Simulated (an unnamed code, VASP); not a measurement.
## TaS2: VASP beside the unnamed code

Contents of INCAR:

```
SYSTEM = TaS2
ALGO = Normal
DIPOL = 0.5 0.5 0.382
EDIFF = 1E-6
ENCUT = 400
GGA = PS
GGA_COMPAT = .False.
IDIPOL = 3
ISIF = 2
ISMEAR = 0
IVDW = 12
LASPH = .True.
LCHARG = .True.
LDIPOL = .True.
LELF = .True.
LREAL = .False.
LVACPOTAV = .True.
LVHAR = .True.
LWAVE = .False.
NBANDS = 18
NELM = 120
NELMDL = -8
PREC = Accurate
SIGMA = 0.04
```

KPOINTS

```
k-points
0
Gamma
  12 12 1
  0 0 0
```

POSCAR

```
TaS2
1.0
    3.2277827598      0.0000000000      0.0000000000
   -1.6138913799      2.7953418679      0.0000000000
    0.0000000000      0.0000000000     24.5200000000
S Ta
2 1
Direct
    0.6666666667      0.3333333333      0.3175760338
    0.6666666667      0.3333333333      0.4461780998
    0.3333333333      0.6666666667      0.3822768432
```

Input for the unnamed code:

```yaml
crystal:
  lattice:
    - [3.2277827598, 0.0, 0.0]
    - [-1.6138913799, 2.7953418679, 0.0]
    - [0.0, 0.0, 24.52]
  atoms:
    - { symbol: S, position: [0.6666666667, 0.3333333333, 0.3175760338] }
    - { symbol: Ta, position: [0.3333333333, 0.6666666667, 0.3822768432] }
    - { symbol: S, position: [0.6666666667, 0.3333333333, 0.4461780998] }
basis:
  ecutwfc: 420
kpoints:
  mp_grid: { grid: [12, 12, 1] }
hamiltonian:
  xc: pbesol
  dispersion: d3bj
  pseudopotentials: { kind: paw, paw: { folder: soft_1 } }
scf:
  occupations: { method: gaussian, width: 0.04 }
  n_extra_bands: 7
  max_iter: 160
output:
  forces: true
  eigenvalues: true
  write_density: true
  write_potential: true
  elf: true
  volumetric_format: npy
efield:
  axis: 3
  dipole_correction: true
```

Alike in both runs: task single point; functional PBEsol; dispersion D3(BJ); k mesh 12 × 12 × 1; occupations gaussian, width 0.04 eV; no spin polarisation.

|  | VASP | unnamed code |
| --- | --- | --- |
| version | VASP 6.6.1 | unnamed code |
| potentials or method | VASP PAW PBE potentials, release 64 (S, Ta_pv), cutoff 400 eV | scalar-relativistic, plane waves, PAW |
| valence electrons in the cell | 23 | 25 |

|  | VASP | unnamed code | unnamed code less VASP |
| --- | --- | --- | --- |
| gap on the k mesh at the Fermi level (eV) | none | none | - |
| rms of the force components (eV/Å) | 0.106 | 0.103 | -0.0021 |

VASP's potentials were made for PBE, not for PBEsol, and the unnamed code warns of the same on its side. A gap of «none» marks a metal or a gap that the smearing closes. VASP's potentials hold 23 valence electrons a cell and the unnamed code's 25, so a difference there can come from the potentials and not from the codes. The unnamed code's warnings: xc potential rough in thin density.

Spin-orbit coupling is off throughout.

Run times:

- unnamed code: 8 s of wall time on 2 threads of an Intel Xeon Platinum 8259CL (Skylake/Cascade Lake), started by `dft run input.yaml --threads 2 --pin off --max-ram 5120MiB --backend cpu --events-out ev --progress --plain --runs-dir out`.

Each run was timed once on a shared host, so it is rough. A run may also have computed things that aren't shown. The unnamed code was a development build.
